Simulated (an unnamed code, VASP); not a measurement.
**TiB in VASP and in the unnamed code**

INCAR

```
ALGO = Normal ; EDIFF = 1E-6
ENCUT = 500 ; GGA = PE
GGA_COMPAT = F ; ISIF = 2
ISMEAR = -1 ; LASPH = T
LCHARG = F ; LMAXMIX = 4
LORBIT = 11 ; LORBMOM = T
LREAL = F ; LSORBIT = T
LWAVE = F ; MAGMOM = 0 0 0 0 0 0
NBANDS = 27 ; NELM = 200
PREC = Accurate ; SIGMA = 0.1
```

The input KPOINTS:

```
k-points
0
Gamma
  7 7 7
```

POSCAR

```
TiB
1.0
    2.7341680000      0.0000000000      0.0000000000
    0.0000000000      2.7341680000      0.0000000000
    0.0000000000      0.0000000000      2.7341680000
Ti B
1 1
Direct
    0.5000000000      0.5000000000      0.5000000000
    0.0000000000      0.0000000000      0.0000000000
```

Input for the unnamed code:

```yaml
crystal:
  lattice:
    - [2.734168, 0.0, 0.0]
    - [0.0, 2.734168, 0.0]
    - [0.0, 0.0, 2.734168]
  atoms:
    - { symbol: Ti, position: [0.5, 0.5, 0.5] }
    - { symbol: B, position: [0.0, 0.0, 0.0] }
  symmetry: { tolerance: 0.0003 }
kpoints:
  mp_grid: { grid: [7, 7, 7], shift: [0, 0, 0] }
magnetization:
  noncollinear: true
  spin_orbit: true
scf:
  occupations: { method: fermi_dirac }
  initial_density: { chi_scale: 0.3 }
hamiltonian:
  pseudopotentials: { kind: paw_fr }
  xc: pbe
basis:
  ecutwfc: 420
output:
  forces: true
  stress: true
  eigenvalues: true
  write_density: true
  write_potential: true
  elf: true
  volumetric_format: npy
```

Alike in both runs: task single point; functional PBE; k mesh 7 × 7 × 7; non-collinear spin, spin-orbit coupling.

|  | VASP | unnamed code |
| --- | --- | --- |
| version | VASP 6.6.1 | unnamed code |
| potentials or method | VASP PAW PBE potentials, release 64 (Ti_sv, B), cutoff 500 eV | PAW plane waves |
| occupations | fermi-dirac, width 0.1 eV | fermi-dirac |
| valence electrons in the cell | 15 | 15 |

```csv
,VASP,unnamed code,unnamed code less VASP
pressure (GPa),12.1,12.2,+0.10
net moment per atom (μB),0.00,0.00,0.000
```
